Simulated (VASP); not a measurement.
Here is a VASP 6.6.1 calculation.

File INCAR:

```
PREC = Accurate ; ENCUT = 600
EDIFF = 1E-6 ; ISMEAR = 0
SIGMA = 0.01 ; LREAL = F
LASPH = T ; NELM = 120
ALGO = Normal ; ISIF = 2
LWAVE = F ; LCHARG = F
GGA = PE ; NBANDS = 16
GGA_COMPAT = F
```

KPOINTS

```
regular mesh
0
Gamma
  10 10 10
```

The input POSCAR:

```
GaN
1.0
    0.0000000000      2.2742385013      2.2742385013
    2.2742385013      0.0000000000      2.2742385013
    2.2742385013      2.2742385013      0.0000000000
Ga N
1 1
Direct
    0.0000000000      0.0000000000      0.0000000000
    0.2500000000      0.2500000000      0.2500000000
```

Potentials or basis: VASP PAW PBE potentials, release 64 (Ga_d, N).

The run is started by

```sh
$ cat potpaw_PBE.64/Ga_d/POTCAR potpaw_PBE.64/N/POTCAR > POTCAR
$ mpirun -np 1 vasp_std > vasp.out
```

Task: Estimate the band gap on the k mesh.

Result: 1.55 eV.

Task: Estimate the pressure.

Result: 0.0 GPa.

Cost: the PBE single point behind this (2 atoms in its input) took 35 s (wall time) on one MPI rank of virtual AMD Turin. The host was shared, so the time is rough.
